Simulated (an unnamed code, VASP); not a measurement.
One calculation of Ni, two programs

The input INCAR:

```
SYSTEM = Ni
  ALGO = Normal
  EDIFF = 1E-6
  ENCUT = 520
  GGA = CA
  ISIF = 2
  ISMEAR = -1
  ISPIN = 2
  LASPH = .TRUE.
  LCHARG = .FALSE.
  LMAXMIX = 4
  LORBIT = 11
  LREAL = .FALSE.
  LWAVE = .FALSE.
  MAGMOM = 0.355
  NBANDS = 15
  NELM = 150
  PREC = Accurate
  SIGMA = 0.05
```

The input KPOINTS:

```
k-points
0
G
  18 18 18
  0 0 0
```

POSCAR

```
Ni
1.0
   -1.3613578883      1.3613578883      1.3613578883
    1.3613578883     -1.3613578883      1.3613578883
    1.3613578883      1.3613578883     -1.3613578883
Ni
1
Direct
    0.0000000000      0.0000000000      0.0000000000
```

Input for the unnamed code:

```yaml
crystal:
  lattice:
    - [-1.3613578883, 1.3613578883, 1.3613578883]
    - [1.3613578883, -1.3613578883, 1.3613578883]
    - [1.3613578883, 1.3613578883, -1.3613578883]
  atoms:
    - { symbol: Ni, position: [0.0, 0.0, 0.0], spin: 0.355 }
hamiltonian:
  xc: lda
  pseudopotentials:
    kind: paw
    paw:
      Ni: "pseudopotentials/Ni.paw"
basis:
  ecutwfc: 420
  fft_grid_basis: typed
kpoints:
  mp_grid: { grid: [18, 18, 18], shift: [0, 0, 0] }
magnetization:
  spin_polarized: true
scf:
  occupations: { method: fermi_dirac, width: 0.05 }
  lower_state_search: "off"
output:
  stress: true
```

Alike in both runs: task single point; functional LDA; k mesh 18 × 18 × 18; occupations fermi-dirac, width 0.05 eV; collinear spin.

|  | VASP | unnamed code |
| --- | --- | --- |
| version | VASP 6.6.1 | unnamed code |
| potentials or method | VASP PAW LDA potentials, release 64 (Ni), cutoff 520 eV | plane waves (420 eV) with PAW, scalar-relativistic |
| valence electrons in the cell | 10 | 18 |

```tsv
	VASP	unnamed code	unnamed code less VASP
pressure (GPa)	-1.4	-1.3	+0.08
net moment per atom (μB)	0.00	0.00	0.000
```

LDA's correlation is that of Perdew and Zunger in VASP and of Perdew and Wang (1992) in the unnamed code. VASP's potentials hold 10 valence electrons a cell and the unnamed code's 18, so a difference there can come from the potentials and not from the codes. The unnamed code's warnings: seeded moment not kept.

How long it took:

|  | unnamed code | VASP |
| --- | --- | --- |
| wall time | 2.6 s | not given |
| run on | 2 threads | 1 core |
| processor | AMD EPYC 9R45 (Zen 5) | Intel Xeon 8259CL |
| launch command | not recorded | `mpirun -np 1 vasp_std > vasp.out` |

Each run was timed once on a shared host, so it is rough. A time includes anything else that the run computed. The unnamed code was a development build. These times show the scale of the cost.
